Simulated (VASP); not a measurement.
Crystal: HgPd.

```xyz
2
Lattice="2.9867 0.0000 0.0000 0.0000 2.9867 0.0000 0.0000 0.0000 3.6861" Properties=species:S:1:pos:R:3 pbc="T T T"
Hg    0.0000    0.0000    0.0000
Pd    1.4933    1.4933    1.8431
```

Base run:

```yaml
Program: VASP 6.6.1
Functional: LDA
Potentials_or_basis: VASP PAW LDA potentials, release 64 (Hg, Pd)
Cutoff: 520 eV
k_mesh: 10 × 10 × 10
Occupations: fermi-dirac, width 0.08 eV
Spin: no spin polarisation
```

Its results: pressure 1.8 GPa.

Problem. The run is repeated on the same cell with these changes: spin from no spin polarisation to non-collinear spin, zero start, spin-orbit coupling; further incar settings from ALGO = Normal; EDIFF = 1e-06; NBANDS = 18 to ALGO = Normal; EDIFF = 1e-06; NBANDS = 34. What comes out?

Solution. Pressure 1.1 GPa; net moment 0.00 μB per cell.

Timing: of two timed runs behind this (inputs of 2 atoms), the shorter needed 17 s of wall time and the longer 82 s, on one MPI rank of Intel Xeon 6975P-C (Granite Rapids). The hosts were shared with other jobs, which can slow a run.
